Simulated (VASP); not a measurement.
# Si2Ni (Fm-3m) in VASP: single point with PBE

Aim: the single point of Si2Ni with PBE.

Everything below comes from runs of VASP 6.6.1. Logs are shortened: lines on timing, memory, paths and dates and some standing lists are left out, and cuts for length are marked.

## (1) The cell of the first run

Symmetry: Fm-3m, No. 225, cubic system. The conventional cell has a = 5.395 Å, b = 5.395 Å, c = 5.395 Å, α = 90.00°, β = 90.00°, γ = 90.00°. Si (site symmetry -43m) has 4 Ni at 2.34 Å and 6 Si at 2.70 Å within 3.1 Å. Within 3.1 Å of Ni (site symmetry m-3m) lie 8 Si at 2.34 Å.

## (2) Single point, PBE, collinear spin, ferromagnetic start

Input file INCAR:

```
SYSTEM = Si2Ni
ALGO     = Normal         ! electronic algorithm
EDIFF    = 1E-6           ! SCF threshold, eV
ENCUT    = 600            ! plane-wave cutoff, eV
GGA      = PE             ! functional
GGA_COMPAT= .False.      
ISIF     = 2              ! what is computed and relaxed
ISMEAR   = 0              ! smearing method
ISPIN    = 2              ! spin polarisation
LASPH    = .True.         ! aspherical terms in the spheres
LCHARG   = .False.        ! write CHGCAR
LMAXMIX  = 4              ! l up to which the mixer works
LORBIT   = 11             ! projections on sites
LREAL    = .False.        ! projectors in reciprocal space
LWAVE    = .False.        ! write WAVECAR
MAGMOM   = 0 0 0.8        ! initial moments
NBANDS   = 20             ! bands
NELM     = 200            ! most SCF steps
PREC     = Accurate       ! precision mode
SIGMA    = 0.05           ! smearing width, eV
```

Input file KPOINTS:

```
k-points
0
Gamma
  8 8 8
  0 0 0
```

Input file POSCAR:

```
Si2Ni
1.0
    0.0000000000      2.6975011173      2.6975011173
    2.6975011173      0.0000000000      2.6975011173
    2.6975011173      2.6975011173      0.0000000000
Si Ni
2 1
Direct
    0.2500000000      0.2500000000      0.2500000000
    0.7500000000      0.7500000000      0.7500000000
    0.0000000000      0.0000000000      0.0000000000
```

Potentials or basis: VASP PAW PBE potentials, release 64 (Si, Ni).

Command:

```
$ cat potpaw_PBE.64/Si/POTCAR potpaw_PBE.64/Ni/POTCAR > POTCAR
$ mpirun -np 1 vasp_std > vasp.out
```

OUTCAR:

```text
SYSTEM = Si2Ni
   EDIFF = 1E-6
   ENCUT = 600
   GGA = PE
   ISIF = 2
   ISMEAR = 0
   ISPIN = 2
   LASPH = .True.
   LORBIT = 11
   LREAL = .False.
   NELM = 200
   PREC = Accurate

 ion  position               nearest neighbor table
   1  0.250  0.250  0.250-   3 2.34   3 2.34   3 2.34   3 2.34   2 2.70   2 2.70   2 2.70   2 2.70
                             2 2.70   2 2.70
   2  0.750  0.750  0.750-   3 2.34   3 2.34   3 2.34   3 2.34   1 2.70   1 2.70   1 2.70   1 2.70
                             1 2.70   1 2.70
   3  0.000  0.000  0.000-   2 2.34   2 2.34   2 2.34   1 2.34   2 2.34   1 2.34   1 2.34   1 2.34

  LATTYP: Found a face centered cubic cell.
 ALAT       =     5.3950022346

  Lattice vectors:

 A1 = (   0.0000000000,   2.6975011173,   2.6975011173)
 A2 = (   2.6975011173,   0.0000000000,   2.6975011173)
 A3 = (   2.6975011173,   2.6975011173,   0.0000000000)

Analysis of symmetry for initial positions (statically):
=====================================================================
 Subroutine PRICEL returns:
 Original cell was already a primitive cell.

 Routine SETGRP: Setting up the symmetry group for a
 face centered cubic supercell.

 Subroutine GETGRP returns: Found 48 space group operations
 (whereof 48 operations were pure point group operations)
 out of a pool of 48 trial point group operations.

The static configuration has the point symmetry O_h .

Analysis of symmetry for dynamics (positions and initial velocities):
=====================================================================
 Subroutine PRICEL returns:
 Original cell was already a primitive cell.

 Routine SETGRP: Setting up the symmetry group for a
 face centered cubic supercell.

 Subroutine GETGRP returns: Found 48 space group operations
 (whereof 48 operations were pure point group operations)
 out of a pool of 48 trial point group operations.

The dynamic configuration has the point symmetry O_h .

Analysis of structural, dynamic, and magnetic symmetry:
=====================================================================
 Subroutine PRICEL returns:
 Original cell was already a primitive cell.

 Routine SETGRP: Setting up the symmetry group for a
 face centered cubic supercell.

 Subroutine GETGRP returns: Found 48 space group operations
 (whereof 48 operations were pure point group operations)
 out of a pool of 48 trial point group operations.

The overall configuration has the point symmetry O_h .

 Subroutine INISYM returns: Found 48 space group operations
 (whereof 48 operations are pure point group operations),
 and found     1 'primitive' translations

----------------------------------------------------------------------------------------

                                     Primitive cell

  volume of cell :      39.2568

  direct lattice vectors                    reciprocal lattice vectors
     0.000000000  2.697501117  2.697501117    -0.185356735  0.185356735  0.185356735
     2.697501117  0.000000000  2.697501117     0.185356735 -0.185356735  0.185356735
     2.697501117  2.697501117  0.000000000     0.185356735  0.185356735 -0.185356735

  length of vectors
     3.814842665  3.814842665  3.814842665     0.321047283  0.321047283  0.321047283

  position of ions in fractional coordinates (direct lattice)
     0.250000000  0.250000000  0.250000000
     0.750000000  0.750000000  0.750000000
     0.000000000  0.000000000  0.000000000

  ion indices of the primitive-cell ions
   primitive index   ion index
                 1           1
                 2           2
                 3           3

----------------------------------------------------------------------------------------

 KPOINTS: k-points

Automatic generation of k-mesh.
 Grid dimensions read from file:
 generate k-points for:    8    8    8

 Generating k-lattice:

  Cartesian coordinates                     Fractional coordinates (reciprocal lattice)
    -0.023169592  0.023169592  0.023169592     0.125000000  0.000000000  0.000000000
     0.023169592 -0.023169592  0.023169592     0.000000000  0.125000000  0.000000000
     0.023169592  0.023169592 -0.023169592     0.000000000  0.000000000  0.125000000

  Length of vectors
     0.040130910  0.040130910  0.040130910

  Shift w.r.t. Gamma in fractional coordinates (k-lattice)
     0.000000000  0.000000000  0.000000000

 Subroutine IBZKPT returns following result:
 ===========================================

 Found     29 irreducible k-points:

 Following reciprocal coordinates:
            Coordinates               Weight
  0.000000  0.000000  0.000000      1.000000
  0.125000  0.000000  0.000000      8.000000
  0.250000  0.000000  0.000000      8.000000
  0.375000  0.000000  0.000000      8.000000
  0.500000  0.000000  0.000000      4.000000
  0.125000  0.125000  0.000000      6.000000
[... 16 lines left out ...]
  0.500000  0.250000  0.125000     48.000000
 -0.375000  0.250000  0.125000     24.000000
 [... further k-points ...]
   k-points           NKPTS =     29   k-points in BZ     NKDIM =     29   number of bands    NBANDS=     20
   number of dos      NEDOS =    301   number of ions     NIONS =      3
   total plane-waves  NPLWV =  27000
   dimension x,y,z NGX =    30 NGY =   30 NGZ =   30
   dimension x,y,z NGXF=    60 NGYF=   60 NGZF=   60
   ions per type =               2   1
   NGX,Y,Z   is equivalent  to a cutoff of  13.07, 13.07, 13.07 a.u.
   NGXF,Y,Z  is equivalent  to a cutoff of  26.15, 26.15, 26.15 a.u.
 SYSTEM =  Si2Ni
   PREC   = accura    normal or accurate (medium, high low for compatibility)
   ISTART =      0    job   : 0-new  1-cont  2-samecut
   ICHARG =      2    charge: 1-file 2-atom 10-const
   ISPIN  =      2    spin polarized calculation?
   LNONCOLLINEAR =      F non collinear calculations
   LSORBIT =      F    spin-orbit coupling
   LASPH  =      T    aspherical Exc in radial PAW
   ENCUT  =  600.0 eV  44.10 Ry    6.64 a.u.   7.62  7.62  7.62*2*pi/ulx,y,z
   NELM   =    200;   NELMIN=  2; NELMDL= -5     # of ELM steps
   EDIFF  = 0.1E-05   stopping-criterion for ELM
   LREAL  =      F    real-space projection
   EDIFFG = 0.1E-04   stopping-criterion for IOM
   NSW    =      0    number of steps for IOM
   IBRION =     -1    ionic relax: 0-MD 1-quasi-New 2-CG
   NFREE  =      0    steps in history (QN), initial steepest desc. (CG)
   ISIF   =      2    stress and relaxation
   ISYM   =      2    0-nonsym 1-usesym 2-fastsym
   POTIM  = 0.5000    time-step for ionic-motion
   TEBEG  =    0.0;   TEEND  =   0.0 temperature during run
   PSTRESS=    0.0 pullay stress
   NELECT =      18.0000    total number of electrons
   NUPDOWN=      -1.0000    fix difference up-down
   EMIN   =  10.00;   EMAX   =-10.00  energy-range for DOS
   EFERMI =   0.00;   METHOD = LEGACY
   ISMEAR =     0;   SIGMA  =   0.05  broadening in eV -4-tet -1-fermi 0-gaus
   EFERMI_NEDOS =   21; number of points for ismear=-14 and -15
   IALGO  =     38    algorithm
   IMIX   =      4    mixing-type and parameters
     AMIX     =   0.40;   BMIX     =  1.00
     AMIX_MAG =   1.60;   BMIX_MAG =  1.00
  volume/ion in A,a.u.               =      13.09        88.31
  Fermi-wavevector in a.u.,A,eV,Ry     =   1.262391  2.385574 21.682681  1.593632
  Thomas-Fermi vector in A             =   2.395802
   LORBIT       =     11    0 simple, 1 ext, 2 COOP (PROOUT), +10 PAW based schemes
   GGA     = PE    functional components
   LHFCALC =     F    Hartree Fock is set to
   AEXX    =    0.0000 exact exchange contribution
   IVDW    =     0    specifies the selected vdW correction
   LEPSILON=     F    determine dielectric tensor
   LRPA    =     F    only Hartree local field effects (RPA)
 spin polarized calculation
 Gauss-broadening in eV      SIGMA  =   0.05
  energy-cutoff  :      600.00
  volume of cell :       39.26
 maximum number of plane-waves:      1363
   NGX = 15   NGY = 15   NGZ = 15

 number of electron      17.9999990 magnetization      -0.0000265

 number of electron      17.9999990 magnetization       0.0001938

 Free energy of the ion-electron system (eV)
  ---------------------------------------------------
  ext. energy  EPLUGINS =         0.00000000
  ---------------------------------------------------
  free energy    TOTEN  =       -17.34938907 eV

  energy without entropy =      -17.34714904  energy(sigma->0) =      -17.34826905

 E-fermi :  10.4237     XC(G=0): -11.6148

 val. band max:       10.4011685708   @ k =   0.2500   0.0000   0.0000
 cond. band min:      10.4909173855   @ k =   0.3750   0.2500   0.0000
 fundamental gap:      0.0897488147
 Fermi energy:        10.4236793615

 spin component 1

 k-point     1 :       0.0000    0.0000    0.0000
  band No.  band energies     occupation
      1      -3.3663      1.00000
      2       5.2874      1.00000
      3       5.2874      1.00000
      4       5.2874      1.00000
      5       6.9774      1.00000
      6       6.9774      1.00000
[... 12 lines left out ...]
     19      19.7358      0.00000
     20      23.5303      0.00000
[... 507 lines left out ...]
 k-point    24 :      -0.3750    0.2500    0.1250
  band No.  band energies     occupation
      1       0.4731      1.00000
      2       0.9028      1.00000
      3       4.8992      1.00000
      4       5.3047      1.00000
      5       6.2249      1.00000
      6       6.9562      1.00000
[... 12 lines left out ...]
     19      24.6492      0.00000
     20      25.2560      0.00000

 [... further k-points ...]

 spin component 2

 k-point     1 :       0.0000    0.0000    0.0000
  band No.  band energies     occupation
      1      -3.3662      1.00000
      2       5.2874      1.00000
      3       5.2874      1.00000
      4       5.2874      1.00000
      5       6.9774      1.00000
      6       6.9774      1.00000
[... 12 lines left out ...]
     19      19.7358      0.00000
     20      23.5302      0.00000
[... 507 lines left out ...]
 k-point    24 :      -0.3750    0.2500    0.1250
  band No.  band energies     occupation
      1       0.4731      1.00000
      2       0.9028      1.00000
      3       4.8992      1.00000
      4       5.3047      1.00000
      5       6.2249      1.00000
      6       6.9563      1.00000
[... 12 lines left out ...]
     19      24.6492      0.00000
     20      25.2555      0.00000

 [... further k-points ...]
[... 5 lines left out ...]
  --------------------------------------------------------------------------------------
  -------------------------------------------------------------------------------------
  Total        0.9416185      0.9416185      0.9416185     -0.0000000      0.0000000      0.0000000
  in kB       38.4300258     38.4300258     38.4300258     -0.0000000      0.0000000      0.0000000
  external PRESSURE =      38.4300258 kB  Pullay stress =       0.0000000 kB

 VOLUME and BASIS-vectors are now :
 -----------------------------------------------------------------------------
  energy-cutoff  :      600.00
  volume of cell :       39.26
      direct lattice vectors                 reciprocal lattice vectors
     0.000000000  2.697501117  2.697501117    -0.185356735  0.185356735  0.185356735
     2.697501117  0.000000000  2.697501117     0.185356735 -0.185356735  0.185356735
     2.697501117  2.697501117  0.000000000     0.185356735  0.185356735 -0.185356735

 POSITION                                       TOTAL-FORCE (eV/Angst)
 -----------------------------------------------------------------------------------
      1.34875      1.34875      1.34875        -0.000000     -0.000000     -0.000000
      4.04625      4.04625      4.04625         0.000000      0.000000      0.000000
      0.00000      0.00000      0.00000         0.000000      0.000000      0.000000
 -----------------------------------------------------------------------------------
    total drift:                                0.000000     -0.000000     -0.000000

  FREE ENERGIE OF THE ION-ELECTRON SYSTEM (eV)
  ---------------------------------------------------
  free  energy   TOTEN  =       -17.3493890715 eV

  energy  without entropy=      -17.3471490380  energy(sigma->0) =      -17.34826905

 total charge

# of ion       s       p       d       tot
------------------------------------------
    1        0.736   0.851   0.000   1.587
    2        0.736   0.851   0.000   1.587
    3        0.562   0.816   8.445   9.823
--------------------------------------------------
tot          2.035   2.518   8.445  12.998

 magnetization (x)

# of ion       s       p       d       tot
------------------------------------------
    1        0.000   0.000   0.000   0.000
    2        0.000   0.000   0.000   0.000
    3       -0.000   0.000   0.000   0.000
--------------------------------------------------
tot          0.000   0.000   0.000   0.000
```

It took 30 s on 1 thread of Intel Xeon 8481C, shared host; peak memory 0.21 GiB.

What came out:

| Quantity | Value |
| --- | --- |
| Free energy | -17.3494 eV |
| Pressure | 3.8 GPa |
| Band gap on the k mesh | zero (filled and empty bands overlap) |
| Net moment | 0.00 μB per cell |
| Valence electrons inside the program's atomic spheres | Si 1.59; Ni 9.82 |

Caveat: the cell stands under pressure; the moments typed at the start vanished in this run.

The gap in the log of VASP goes by the Fermi energy; the results here count the filled bands.